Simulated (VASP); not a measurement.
# HfO2 (fluorite type) (Fm-3m) in VASP: further runs

Runs on HfO2 (fluorite type). Level: r2SCAN. Tasks: single point.

Program: VASP 6.6.1. These are calculated values, not measurements. Logs are shortened: lines on timing, memory, paths and dates and some standing lists are left out, and cuts for length are marked.

## Step 1: The cell of the first run

It takes space group Fm-3m (No. 225, cubic). The conventional cell has a = 5.011 Å, b = 5.011 Å, c = 5.011 Å, α = 90.00°, β = 90.00°, γ = 90.00°. Hf (site symmetry m-3m) has 8 O at 2.17 Å within 2.9 Å. O (site symmetry -43m) has 4 Hf at 2.17 Å and 6 O at 2.51 Å within 2.9 Å.

## Step 2: Single point, r2SCAN

POSCAR reads:

```
HfO2
1.0
    0.0000000000      2.5057407862      2.5057407862
    2.5057407862      0.0000000000      2.5057407862
    2.5057407862      2.5057407862      0.0000000000
Hf O
1 2
Direct
    0.0000000000      0.0000000000      0.0000000000
    0.2500000000      0.2500000000      0.2500000000
    0.7500000000      0.7500000000      0.7500000000
```

INCAR.step1 reads:

```
ALGO = Normal
EDIFF = 1E-4
ENCUT = 520
GGA = PE
ISMEAR = -1
LASPH = True
LCHARG = False
LREAL = False
LWAVE = True
NBANDS = 18
NELM = 80
PREC = Accurate
SIGMA = 0.1
```

INCAR.step2 reads:

```
ALGO = Normal
EDIFF = 1E-6
ENCUT = 520
ISIF = 2
ISMEAR = -1
ISTART = 1
LASPH = True
LCHARG = True
LELF = True
LMIXTAU = True
LREAL = False
LVHAR = True
LWAVE = False
METAGGA = R2SCAN
NBANDS = 18
NELM = 80
PREC = Accurate
SIGMA = 0.1
```

KPOINTS reads:

```
k-points
0
Gamma
  12 12 12
```

Potentials or basis: VASP PAW PBE potentials, release 64 (Hf_pv, O).

On the command line:

```sh
$ cat potpaw_PBE.64/Hf_pv/POTCAR potpaw_PBE.64/O/POTCAR > POTCAR
$ cp INCAR.step1 INCAR
$ mpirun -np 1 vasp_std > vasp.out
$ cp INCAR.step2 INCAR
$ mpirun -np 1 vasp_std > vasp.out
```

OUTCAR:

```text
EDIFF = 1E-6
   ENCUT = 520
   ISIF = 2
   ISMEAR = -1
   ISTART = 1
   LASPH = True
   LREAL = False
   METAGGA = R2SCAN
   NELM = 80
   PREC = Accurate

 ion  position               nearest neighbor table
   1  0.000  0.000  0.000-   3 2.17   3 2.17   3 2.17   2 2.17   3 2.17   2 2.17   2 2.17   2 2.17

   2  0.250  0.250  0.250-   1 2.17   1 2.17   1 2.17   1 2.17
   3  0.750  0.750  0.750-   1 2.17   1 2.17   1 2.17   1 2.17

  LATTYP: Found a face centered cubic cell.
 ALAT       =     5.0114815724

  Lattice vectors:

 A1 = (   0.0000000000,   2.5057407862,   2.5057407862)
 A2 = (   2.5057407862,   0.0000000000,   2.5057407862)
 A3 = (   2.5057407862,   2.5057407862,   0.0000000000)

Analysis of symmetry for initial positions (statically):
=====================================================================
 Subroutine PRICEL returns:
 Original cell was already a primitive cell.

 Routine SETGRP: Setting up the symmetry group for a
 face centered cubic supercell.

 Subroutine GETGRP returns: Found 48 space group operations
 (whereof 48 operations were pure point group operations)
 out of a pool of 48 trial point group operations.

The static configuration has the point symmetry O_h .

Analysis of symmetry for dynamics (positions and initial velocities):
=====================================================================
 Subroutine PRICEL returns:
 Original cell was already a primitive cell.

 Routine SETGRP: Setting up the symmetry group for a
 face centered cubic supercell.

 Subroutine GETGRP returns: Found 48 space group operations
 (whereof 48 operations were pure point group operations)
 out of a pool of 48 trial point group operations.

The dynamic configuration has the point symmetry O_h .

 Subroutine INISYM returns: Found 48 space group operations
 (whereof 48 operations are pure point group operations),
 and found     1 'primitive' translations

----------------------------------------------------------------------------------------

                                     Primitive cell

  volume of cell :      31.4658

  direct lattice vectors                    reciprocal lattice vectors
     0.000000000  2.505740786  2.505740786    -0.199541789  0.199541789  0.199541789
     2.505740786  0.000000000  2.505740786     0.199541789 -0.199541789  0.199541789
     2.505740786  2.505740786  0.000000000     0.199541789  0.199541789 -0.199541789

  length of vectors
     3.543652604  3.543652604  3.543652604     0.345616517  0.345616517  0.345616517

  position of ions in fractional coordinates (direct lattice)
     0.000000000  0.000000000  0.000000000
     0.250000000  0.250000000  0.250000000
     0.750000000  0.750000000  0.750000000

  ion indices of the primitive-cell ions
   primitive index   ion index
                 1           1
                 2           2
                 3           3

----------------------------------------------------------------------------------------

 KPOINTS: k-points

Automatic generation of k-mesh.
 Grid dimensions read from file:
 generate k-points for:   12   12   12

 Generating k-lattice:

  Cartesian coordinates                     Fractional coordinates (reciprocal lattice)
    -0.016628482  0.016628482  0.016628482     0.083333333  0.000000000  0.000000000
     0.016628482 -0.016628482  0.016628482     0.000000000  0.083333333  0.000000000
     0.016628482  0.016628482 -0.016628482     0.000000000  0.000000000  0.083333333

  Length of vectors
     0.028801376  0.028801376  0.028801376

  Shift w.r.t. Gamma in fractional coordinates (k-lattice)
     0.000000000  0.000000000  0.000000000

 Subroutine IBZKPT returns following result:
 ===========================================

 Found     72 irreducible k-points:

 Following reciprocal coordinates:
            Coordinates               Weight
  0.000000  0.000000  0.000000      1.000000
  0.083333  0.000000  0.000000      8.000000
  0.166667  0.000000  0.000000      8.000000
  0.250000  0.000000  0.000000      8.000000
  0.333333  0.000000  0.000000      8.000000
  0.416667  0.000000  0.000000      8.000000
[... 16 lines left out ...]
  0.500000  0.166667  0.000000     24.000000
 -0.416667  0.166667  0.000000     24.000000
 [... further k-points ...]
   k-points           NKPTS =     72   k-points in BZ     NKDIM =     72   number of bands    NBANDS=     18
   number of dos      NEDOS =    301   number of ions     NIONS =      3
   total plane-waves  NPLWV =  21952
   dimension x,y,z NGX =    28 NGY =   28 NGZ =   28
   dimension x,y,z NGXF=    56 NGYF=   56 NGZF=   56
   ions per type =               1   2
   NGX,Y,Z   is equivalent  to a cutoff of  13.14, 13.14, 13.14 a.u.
   NGXF,Y,Z  is equivalent  to a cutoff of  26.27, 26.27, 26.27 a.u.
 SYSTEM =  unknown system
   PREC   = accura    normal or accurate (medium, high low for compatibility)
   ISTART =      1    job   : 0-new  1-cont  2-samecut
   ICHARG =      0    charge: 1-file 2-atom 10-const
   ISPIN  =      1    spin polarized calculation?
   LNONCOLLINEAR =      F non collinear calculations
   LSORBIT =      F    spin-orbit coupling
   LASPH  =      T    aspherical Exc in radial PAW
   ENCUT  =  520.0 eV  38.22 Ry    6.18 a.u.   6.59  6.59  6.59*2*pi/ulx,y,z
   NELM   =     80;   NELMIN=  2; NELMDL=  0     # of ELM steps
   EDIFF  = 0.1E-05   stopping-criterion for ELM
   LREAL  =      F    real-space projection
   EDIFFG = 0.1E-04   stopping-criterion for IOM
   NSW    =      0    number of steps for IOM
   IBRION =     -1    ionic relax: 0-MD 1-quasi-New 2-CG
   NFREE  =      0    steps in history (QN), initial steepest desc. (CG)
   ISIF   =      2    stress and relaxation
   ISYM   =      2    0-nonsym 1-usesym 2-fastsym
   POTIM  = 0.5000    time-step for ionic-motion
   TEBEG  =    0.0;   TEEND  =   0.0 temperature during run
   PSTRESS=    0.0 pullay stress
   NELECT =      22.0000    total number of electrons
   NUPDOWN=      -1.0000    fix difference up-down
   EMIN   =  10.00;   EMAX   =-10.00  energy-range for DOS
   EFERMI =   0.00;   METHOD = LEGACY
   ISMEAR =    -1;   SIGMA  =   0.10  broadening in eV -4-tet -1-fermi 0-gaus
   EFERMI_NEDOS =   21; number of points for ismear=-14 and -15
   IALGO  =     38    algorithm
   IMIX   =      4    mixing-type and parameters
     AMIX     =   0.40;   BMIX     =  1.00
     AMIX_MAG =   1.60;   BMIX_MAG =  1.00
  volume/ion in A,a.u.               =      10.49        70.78
  Fermi-wavevector in a.u.,A,eV,Ry     =   1.453013  2.745797 28.725267  2.111248
  Thomas-Fermi vector in A             =   2.570329
   LORBIT       =      0    0 simple, 1 ext, 2 COOP (PROOUT), +10 PAW based schemes
   METAGGA = R2SCAN    functional components
   LHFCALC =     F    Hartree Fock is set to
   AEXX    =    0.0000 exact exchange contribution
   IVDW    =     0    specifies the selected vdW correction
   LEPSILON=     F    determine dielectric tensor
   LRPA    =     F    only Hartree local field effects (RPA)
 non-spin polarized calculation
  energy-cutoff  :      520.00
  volume of cell :       31.47
 maximum number of plane-waves:       881
   NGX = 13   NGY = 13   NGZ = 13

 number of electron      21.9999998 magnetization

 Free energy of the ion-electron system (eV)
  ---------------------------------------------------
  ext. energy  EPLUGINS =         0.00000000
  ---------------------------------------------------
  free energy    TOTEN  =       -68.54674373 eV

  energy without entropy =      -68.54674373  energy(sigma->0) =      -68.54674373

 E-fermi :   6.3260     XC(G=0): -12.7823

 val. band max:        4.2097451808   @ k =   0.5000   0.5000   0.0000
 cond. band min:       8.6079150008   @ k =   0.5000   0.5000   0.0000
 fundamental gap:      4.3981698200
 Fermi energy:         6.3260109553

 k-point     1 :       0.0000    0.0000    0.0000
  band No.  band energies     occupation
      1     -26.2777      2.00000
      2     -26.2777      2.00000
      3     -26.2777      2.00000
      4     -15.7404      2.00000
      5     -12.5632      2.00000
      6      -1.4534      2.00000
[... 10 lines left out ...]
     17      15.6681      0.00000
     18      17.1090      0.00000

 k-point     2 :       0.0833    0.0000    0.0000
  band No.  band energies     occupation
      1     -26.3158      2.00000
      2     -26.2816      2.00000
      3     -26.2816      2.00000
      4     -15.6361      2.00000
      5     -12.6483      2.00000
      6      -1.3807      2.00000
[... 10 lines left out ...]
     17      15.5244      0.00000
     18      17.1085      0.00000

 k-point     3 :       0.1667    0.0000    0.0000
  band No.  band energies     occupation
      1     -26.4171      2.00000
      2     -26.2922      2.00000
      3     -26.2922      2.00000
      4     -15.3537      2.00000
      5     -12.8616      2.00000
      6      -1.1788      2.00000
[... 10 lines left out ...]
     17      15.1907      0.00000
     18      17.1072      0.00000

 k-point     4 :       0.2500    0.0000    0.0000
  band No.  band energies     occupation
      1     -26.5499      2.00000
      2     -26.3066      2.00000
      3     -26.3066      2.00000
      4     -14.9837      2.00000
      5     -13.1016      2.00000
      6      -0.8972      2.00000
[... 375 lines left out ...]
      4     -14.3044      2.00000
      5     -13.4371      2.00000
      6      -0.6923      2.00000
[... 10 lines left out ...]
     17      15.4821      0.00000
     18      17.1014      0.00000

 k-point    23 :       0.5000    0.1667    0.0000
  band No.  band energies     occupation
      1     -26.7490      2.00000
      2     -26.4223      2.00000
      3     -26.3564      2.00000
      4     -14.2208      2.00000
      5     -13.3979      2.00000
      6      -0.7792      2.00000
[... 10 lines left out ...]
     17      15.5014      0.00000
     18      17.1003      0.00000

 k-point    24 :      -0.4167    0.1667    0.0000
  band No.  band energies     occupation
      1     -26.7496      2.00000
      2     -26.4393      2.00000
      3     -26.3492      2.00000
      4     -14.2183      2.00000
      5     -13.3831      2.00000
      6      -0.8313      2.00000
[... 10 lines left out ...]
     17      15.4927      0.00000
     18      17.1001      0.00000

 [... further k-points ...]
[... 5 lines left out ...]
  --------------------------------------------------------------------------------------
  -------------------------------------------------------------------------------------
  Total        0.7447348      0.7447348      0.7447348     -0.0000000      0.0000000      0.0000000
  in kB       37.9204794     37.9204794     37.9204794     -0.0000000      0.0000000      0.0000000
  external PRESSURE =      37.9204794 kB  Pullay stress =       0.0000000 kB

 VOLUME and BASIS-vectors are now :
 -----------------------------------------------------------------------------
  energy-cutoff  :      520.00
  volume of cell :       31.47
      direct lattice vectors                 reciprocal lattice vectors
     0.000000000  2.505740786  2.505740786    -0.199541789  0.199541789  0.199541789
     2.505740786  0.000000000  2.505740786     0.199541789 -0.199541789  0.199541789
     2.505740786  2.505740786  0.000000000     0.199541789  0.199541789 -0.199541789

 POSITION                                       TOTAL-FORCE (eV/Angst)
 -----------------------------------------------------------------------------------
      0.00000      0.00000      0.00000        -0.000000      0.000000     -0.000000
      1.25287      1.25287      1.25287         0.000000      0.000000      0.000000
      3.75861      3.75861      3.75861         0.000000     -0.000000      0.000000
 -----------------------------------------------------------------------------------
    total drift:                                0.000000      0.000000      0.000000

  FREE ENERGIE OF THE ION-ELECTRON SYSTEM (eV)
  ---------------------------------------------------
  free  energy   TOTEN  =       -68.5467437314 eV

  energy  without entropy=      -68.5467437314  energy(sigma->0) =      -68.54674373
```

Run time: 2.9 min. Hardware: 1 thread of Intel Xeon Platinum 8259CL at 2.50GHz (Skylake/Cascade Lake), shared host; peak memory 0.19 GiB.

Results:

```yaml
Free_energy: -68.5467 eV
Pressure: 3.8 GPa
Band_gap_on_the_k_mesh: 4.40 eV
```

Caveat: the cell stands under pressure; the PAW data sets were made with another functional, which shifts forces and pressure a little; spin-orbit coupling is left out, which moves the levels of the heavy elements.

## Step 3: Single point, r2SCAN

This run uses another cell than the first one, of 10.82 Å³/atom.

POSCAR reads:

```
HfO2
1.0
    0.0000000000      2.5318441313      2.5318441313
    2.5318441313      0.0000000000      2.5318441313
    2.5318441313      2.5318441313      0.0000000000
Hf O
1 2
Direct
    0.0000000000      0.0000000000      0.0000000000
    0.2500000000      0.2500000000      0.2500000000
    0.7500000000      0.7500000000      0.7500000000
```

INCAR.step1 reads:

```
SYSTEM = HfO2
  PREC = Accurate
  ENCUT = 520
  ISMEAR = -1
  SIGMA = 0.1
  LREAL = .False.
  LASPH = .True.
  NELM = 100
  NBANDS = 18
  GGA = PE
  ALGO = Normal
  EDIFF = 1E-4
  LWAVE = .True.
  LCHARG = .False.
```

INCAR.step2 reads:

```
SYSTEM = HfO2
  PREC = Accurate
  ENCUT = 520
  EDIFF = 1E-6
  ISMEAR = -1
  SIGMA = 0.1
  LREAL = .False.
  LASPH = .True.
  NELM = 100
  ALGO = Normal
  ISIF = 2
  LWAVE = .False.
  LCHARG = .False.
  METAGGA = R2SCAN
  LMIXTAU = .True.
  NBANDS = 18
  ISTART = 1
```

KPOINTS reads:

```
Automatic mesh
0
Gamma
  12 12 12
  0 0 0
```

Potentials or basis: VASP PAW PBE potentials, release 64 (Hf_pv, O).

On the command line:

```sh
$ cat potpaw_PBE.64/Hf_pv/POTCAR potpaw_PBE.64/O/POTCAR > POTCAR
$ cp INCAR.step1 INCAR
$ mpirun -np 1 vasp_std > vasp.out
$ cp INCAR.step2 INCAR
$ mpirun -np 1 vasp_std > vasp.out
```

OUTCAR:

```text
SYSTEM = HfO2
   PREC = Accurate
   ENCUT = 520
   EDIFF = 1E-6
   ISMEAR = -1
   LREAL = .False.
   LASPH = .True.
   NELM = 100
   ISIF = 2
   METAGGA = R2SCAN
   ISTART = 1

 ion  position               nearest neighbor table
   1  0.000  0.000  0.000-   2 2.19   3 2.19   3 2.19   3 2.19   3 2.19   2 2.19   2 2.19   2 2.19

   2  0.250  0.250  0.250-   1 2.19   1 2.19   1 2.19   1 2.19
   3  0.750  0.750  0.750-   1 2.19   1 2.19   1 2.19   1 2.19

  LATTYP: Found a face centered cubic cell.
 ALAT       =     5.0636882626

  Lattice vectors:

[... 675 lines left out ...]
      5     -13.6098      2.00000
      6      -0.9414      2.00000
[... 10 lines left out ...]
     17      15.0098      0.00000
     18      16.6199      0.00000

 [... further k-points ...]
[... 5 lines left out ...]
  --------------------------------------------------------------------------------------
  -------------------------------------------------------------------------------------
  Total       -0.9686522     -0.9686522     -0.9686522      0.0000000      0.0000000      0.0000000
  in kB      -47.8120704    -47.8120704    -47.8120704      0.0000000      0.0000000      0.0000000
  external PRESSURE =     -47.8120704 kB  Pullay stress =       0.0000000 kB

 VOLUME and BASIS-vectors are now :
 -----------------------------------------------------------------------------
  energy-cutoff  :      520.00
  volume of cell :       32.46
      direct lattice vectors                 reciprocal lattice vectors
     0.000000000  2.531844131  2.531844131    -0.197484511  0.197484511  0.197484511
     2.531844131  0.000000000  2.531844131     0.197484511 -0.197484511  0.197484511
     2.531844131  2.531844131  0.000000000     0.197484511  0.197484511 -0.197484511

 POSITION                                       TOTAL-FORCE (eV/Angst)
 -----------------------------------------------------------------------------------
      0.00000      0.00000      0.00000         0.000000     -0.000000     -0.000000
      1.26592      1.26592      1.26592         0.000000      0.000000      0.000000
      3.79777      3.79777      3.79777        -0.000000     -0.000000     -0.000000
 -----------------------------------------------------------------------------------
    total drift:                                0.000000      0.000000      0.000000

  FREE ENERGIE OF THE ION-ELECTRON SYSTEM (eV)
  ---------------------------------------------------
  free  energy   TOTEN  =       -68.5448412103 eV

  energy  without entropy=      -68.5448412102  energy(sigma->0) =      -68.54484121
```

OSZICAR.step1:

```text
N       E                     dE             d eps       ncg     rms          rms(c)
DAV:   1     0.901828254288E+02    0.90183E+02   -0.12722E+04  2592   0.121E+03
DAV:   2    -0.318589824238E+02   -0.12204E+03   -0.11861E+03  3300   0.287E+02
DAV:   3    -0.359929503864E+02   -0.41340E+01   -0.41144E+01  3012   0.463E+01
DAV:   4    -0.360174772463E+02   -0.24527E-01   -0.24520E-01  3156   0.395E+00
DAV:   5    -0.360176244437E+02   -0.14720E-03   -0.14719E-03  2980   0.288E-01    0.483E+01
DAV:   6    -0.303745685802E+02    0.56431E+01   -0.20133E+01  2654   0.323E+01    0.418E+01
DAV:   7    -0.302835250196E+02    0.91044E-01   -0.66764E-01  2980   0.672E+00    0.292E+01
DAV:   8    -0.302689538944E+02    0.14571E-01   -0.28443E-01  2836   0.489E+00    0.971E+00
DAV:   9    -0.302470499409E+02    0.21904E-01   -0.67112E-02  2724   0.218E+00    0.265E+00
DAV:  10    -0.302472354156E+02   -0.18547E-03   -0.32994E-03  2914   0.439E-01    0.192E-01
DAV:  11    -0.302472809324E+02   -0.45517E-04   -0.17068E-04  2858   0.114E-01
   1 F= -.30247281E+02 E0= -.30247281E+02  d E =-.707821E-09
```

Wall time 3 min (1 thread of Intel Xeon Platinum 8259CL at 2.50GHz (Skylake/Cascade Lake), shared host); peak memory 0.19 GiB.

Results:

```
Free energy            : -68.5448 eV
Pressure               : -4.8 GPa
Band gap on the k mesh : 4.31 eV
```

Caveat: the cell stands under tension; the PAW data sets were made with another functional, which shifts forces and pressure a little; spin-orbit coupling is left out, which moves the levels of the heavy elements. A k mesh can miss the band edges.

(Part 1 of 2 ends here.)
